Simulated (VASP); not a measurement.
# Cd4S3 in VASP: further runs, part 2 of 2

VASP 6.6.1. Earlier steps stand in the parts before.

## Step 4: Single point, PBE

This run uses another cell than the first one, of 22.72 Å³/atom.

INCAR reads:

```
  PREC = Accurate
  ENCUT = 500
  EDIFF = 1E-6
  ISMEAR = 0
  SIGMA = 0.1
  LREAL = F
  LASPH = T
  NELM = 120
  ALGO = Normal
  ISIF = 2
  LWAVE = F
  LCHARG = F
  GGA = PE
  NBANDS = 42
  GGA_COMPAT = F
```

KPOINTS reads:

```
Automatic mesh
0
Gamma
  3 3 3
```

POSCAR reads:

```
Cd4S3
1.0
    3.7973199546      2.1923836980      3.1837691770
   -3.7973199546      2.1923836980      3.1837691770
    0.0000000000     -4.3847673960      3.1837691770
Cd S
4 3
Direct
    0.2004722245      0.8161514380      0.2004722245
    0.2004722245      0.2004722245      0.8161514380
    0.8161514380      0.2004722245      0.2004722245
    0.6759259422      0.6759259422      0.6759259422
    0.6646650238      0.1697091431      0.6646650238
    0.6646650238      0.6646650238      0.1697091431
    0.1697091431      0.6646650238      0.6646650238
```

Potentials or basis: VASP PAW PBE potentials, release 64 (Cd, S).

Command:

```bash
cat potpaw_PBE.64/Cd/POTCAR potpaw_PBE.64/S/POTCAR > POTCAR
mpirun -np 1 vasp_std > vasp.out
```

OUTCAR:

```text
PREC = Accurate
   ENCUT = 500
   EDIFF = 1E-6
   ISMEAR = 0
   LREAL = F
   LASPH = T
   NELM = 120
   ISIF = 2
   GGA = PE

 ion  position               nearest neighbor table
   1  0.200  0.816  0.200-   6 2.64   7 2.64   3 2.92   2 2.92   6 3.04   7 3.04   4 3.73
   2  0.200  0.200  0.816-   5 2.64   7 2.64   1 2.92   3 2.92   7 3.04   5 3.04   4 3.73
   3  0.816  0.200  0.200-   6 2.64   5 2.64   1 2.92   2 2.92   6 3.04   5 3.04   4 3.73
   4  0.676  0.676  0.676-   5 2.67   7 2.67   6 2.67   5 2.75   7 2.75   6 2.75   1 3.73   3 3.73
                             2 3.73
   5  0.665  0.170  0.665-   2 2.64   3 2.64   4 2.67   4 2.75   2 3.04   3 3.04
   6  0.665  0.665  0.170-   1 2.64   3 2.64   4 2.67   4 2.75   1 3.04   3 3.04
   7  0.170  0.665  0.665-   2 2.64   1 2.64   4 2.67   4 2.75   2 3.04   1 3.04

  LATTYP: Found a trigonal (rhomboedric) cell.
 ALAT       =     5.4187241385
 COS(alpha) =     0.0178217912

  Lattice vectors:

 A1 = (   3.7973199546,   2.1923836980,   3.1837691770)
 A2 = (  -3.7973199546,   2.1923836980,   3.1837691770)
 A3 = (   0.0000000000,  -4.3847673960,   3.1837691770)

Analysis of symmetry for initial positions (statically):
[... 171 lines left out ...]
 k-point     1 :       0.0000    0.0000    0.0000
  band No.  band energies     occupation
      1     -10.4518      2.00000
      2      -9.6831      2.00000
      3      -9.6831      2.00000
      4      -6.2054      2.00000
      5      -6.0163      2.00000
      6      -6.0163      2.00000
[... 259 lines left out ...]
     41       8.2526      0.00000
     42       8.6706      0.00000

------------------------ aborting loop because EDIFF is reached ----------------------------------------

  FORCE on cell =-STRESS in cart. coord.  units (eV):
  Direction    XX          YY          ZZ          XY          YZ          ZX
  --------------------------------------------------------------------------------------
  -------------------------------------------------------------------------------------
  Total        0.3715119      0.3715119      0.1920102      0.0000000      0.0000000      0.0000000
  in kB        3.7428011      3.7428011      1.9344094      0.0000000      0.0000000      0.0000000
  external PRESSURE =       3.1400039 kB  Pullay stress =       0.0000000 kB

 VOLUME and BASIS-vectors are now :
 -----------------------------------------------------------------------------
  energy-cutoff  :      500.00
  volume of cell :      159.03
      direct lattice vectors                 reciprocal lattice vectors
     3.797319955  2.192383698  3.183769177     0.131671812  0.076020756  0.104697707
    -3.797319955  2.192383698  3.183769177    -0.131671812  0.076020756  0.104697707
     0.000000000 -4.384767396  3.183769177     0.000000000 -0.152041512  0.104697707

 POSITION                                       TOTAL-FORCE (eV/Angst)
 -----------------------------------------------------------------------------------
     -2.33793      1.34981      3.87495        -0.012809      0.007395     -0.011359
      0.00000     -2.69961      3.87495        -0.000000     -0.014790     -0.011359
      2.33793      1.34981      3.87495         0.012809      0.007395     -0.011359
      0.00000      0.00000      6.45598        -0.000000      0.000000      0.001890
      1.87951     -1.08513      4.77259         0.008522     -0.004920      0.010729
      0.00000      2.17027      4.77259        -0.000000      0.009841      0.010729
     -1.87951     -1.08513      4.77259        -0.008522     -0.004920      0.010729
 -----------------------------------------------------------------------------------
    total drift:                               -0.000000      0.000002      0.001557

  FREE ENERGIE OF THE ION-ELECTRON SYSTEM (eV)
  ---------------------------------------------------
  free  energy   TOTEN  =       -17.7845144892 eV

  energy  without entropy=      -17.7844711737  energy(sigma->0) =      -17.78449283
```

stdout:

```text
POSCAR found type information on POSCAR CdS
 POSCAR found :  2 types and       7 ions
 scaLAPACK will be used
 LDA part: xc-table for (Slater+PW92), standard interpolation
 POSCAR, INCAR and KPOINTS ok, starting setup
 FFT: planning ... GRIDC
 FFT: planning ... GRID_SOFT
 FFT: planning ... GRID
 WAVECAR not read
 entering main loop
```

Wall time 29 s (1 thread of Intel Xeon 8481C, shared host); peak memory 0.24 GiB.

What came out:

| Property | Result |
| --- | --- |
| Free energy | -17.7845 eV |
| Pressure | 0.3 GPa |
| Largest force | 0.019 eV/Å |
| Band gap on the k mesh | 0.47 eV (least direct gap 1.59 eV) |

Forces on the atoms (eV/Å):
```
Cd  -0.013  0.007 -0.011
Cd   0.000 -0.015 -0.011
Cd   0.013  0.007 -0.011
Cd   0.000  0.000  0.002
S    0.009 -0.005  0.011
S    0.000  0.010  0.011
S   -0.009 -0.005  0.011
```

Levels at points of the mesh, in eV from the valence-band top:
```tsv
k point	band 29	band 30	band 31	band 32	band 33	band 34	band 35	band 36	band 37	band 38
(0.00, 0.00, 0.00)	-1.83	-1.75	-1.32	-1.32	-1.12	0.47	1.32	1.32	4.92	4.92
```

A k mesh can miss the band edges.

## Step 5: Summary

```tsv
cell	k mesh	smearing	gap on the mesh (eV)	pressure (GPa)	largest force (eV/Å)
a = 4.173, b = 4.173, c = 13.380 Å, angles 90.0, 98.9, 120.0°, 7 atoms, atomic positions A	8 × 8 × 2	gaussian 0.02 eV	0.80	0.2	0.01
a = 5.689 Å, angles 87.1°, 7 atoms, atomic positions B	3 × 3 × 3	gaussian 0.1 eV	1.76	0.3	0.04
a = 5.419 Å, angles 89.0°, 7 atoms, atomic positions C	3 × 3 × 3	gaussian 0.1 eV	0.47	0.3	0.02
```

Alike in all rows: task single point; level PBE; potentials or basis VASP PAW PBE potentials, release 64 (Cd, S); no spin polarisation; cutoff (eV) 500.

Total energies depend on the potentials used, so only differences within one code and one set of settings carry meaning.
